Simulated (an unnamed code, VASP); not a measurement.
## Li in VASP and in the unnamed code

```
Li
1.0
     3.11100    0.00000    0.00000
    -1.55550    2.64032    0.00000
     0.00000    0.00000    5.09300
Li
2
Direct
  0.33333 0.66667 0.25000
  0.66667 0.33333 0.75000
```

Change from the starting cell: strain -0.0200 x Voigt [0, 1, 0, 0, 0, 0], atoms carried along.

Alike in both runs: task single point; functional r2SCAN; k mesh 18 × 18 × 10; occupations gaussian, width 0.15 eV; no spin polarisation.

|  | VASP | unnamed code |
| --- | --- | --- |
| version | VASP 6.6.1 | unnamed code |
| potentials or method | VASP PAW PBE potentials, release 64 (Li_sv) | scalar-relativistic, plane waves, PAW |
| plane-wave cutoff (eV) | 520 | 500 |
| valence electrons in the cell | 6 | 6 |

```tsv
	VASP	unnamed code	unnamed code less VASP
gap on the k mesh at the Fermi level (eV)	none	none	-
rms of the force components (eV/Å)	0.005	0.005	-0.0002
```

VASP's potentials were made for PBE, not for r2SCAN. Atom by atom the forces differ by 0.000 eV/Å (rms over components). A gap of «none» marks a metal or a gap that the smearing closes.

Noted on VASP's run: the cutoff is under 1.25 times that of the potentials, so the pressure is a little rough.

Time and hardware:

- unnamed code: 26 s of wall time on 1 thread of an Arm Neoverse V1, started by `dft run input.yaml --threads 1 --pin off --max-ram 2560MiB --backend cpu --events-out ev --progress --plain --runs-dir out`.

Each run was timed once on a host shared with other jobs, which can slow it. A run may also have computed things that aren't shown. The unnamed code was a development build. These times show the scale of the cost.
